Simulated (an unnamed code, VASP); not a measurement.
**One calculation of CdO, two programs**

The input INCAR:

```
SYSTEM = CdO
PREC = Accurate ; ENCUT = 600
EDIFF = 1E-6 ; ISMEAR = -1
SIGMA = 0.1 ; LREAL = .False.
LASPH = .True. ; NELM = 120
ALGO = Normal ; ISIF = 2
LWAVE = .False. ; LCHARG = .False.
GGA = CA ; NBANDS = 16
GGA_COMPAT = .False.
```

Contents of KPOINTS:

```
Automatic mesh
0
Gamma
  6 6 6
  0 0 0
```

Contents of POSCAR:

```
CdO
1.0
    3.3226950000      0.0000000000      0.0000000000
    1.6613475000      2.8775382790      0.0000000000
    1.6613475000      0.9591794263      2.7129691070
Cd O
1 1
Direct
    0.0000000000      0.0000000000      0.0000000000
    0.5000000000      0.5000000000      0.5000000000
```

Input for the unnamed code:

```yaml
crystal:
  lattice:
    - [3.322695, 0.0, 0.0]
    - [1.6613475000000004, 2.8775382790275352, 0.0]
    - [1.6613475000000004, 0.9591794263425119, 2.7129691069656503]
  atoms:
    - { symbol: Cd, position: [0.0, 0.0, 0.0] }
    - { symbol: O, position: [0.5000000000000002, 0.5, 0.49999999999999994] }
kpoints:
  mp_grid:
    grid: [6, 6, 6]
hamiltonian:
  xc: lda
  pseudopotentials:
    kind: paw
    paw:
      folder: soft_1
scf:
  occupations:
    method: fermi_dirac
    width: 0.1
output:
  forces: true
  stress: true
```

Alike in both runs: task single point; functional LDA; k mesh 6 × 6 × 6; occupations fermi-dirac, width 0.1 eV; no spin polarisation.

|  | VASP | unnamed code |
| --- | --- | --- |
| version | VASP 6.6.1 | unnamed code |
| potentials or method | VASP PAW LDA potentials, release 64 (Cd, O) | plane waves, PAW |
| plane-wave cutoff (eV) | 600 | 420 |
| valence electrons in the cell | 18 | 26 |

```csv
,VASP,unnamed code,unnamed code less VASP
pressure (GPa),-4.5,-6.0,-1.47
```

LDA's correlation is that of Perdew and Zunger in VASP and of Perdew and Wang (1992) in the unnamed code. VASP's potentials hold 18 valence electrons a cell and the unnamed code's 26, so a difference there can come from the potentials and not from the codes.

The k mesh is coarse, so the values compare programs but aren't converged.
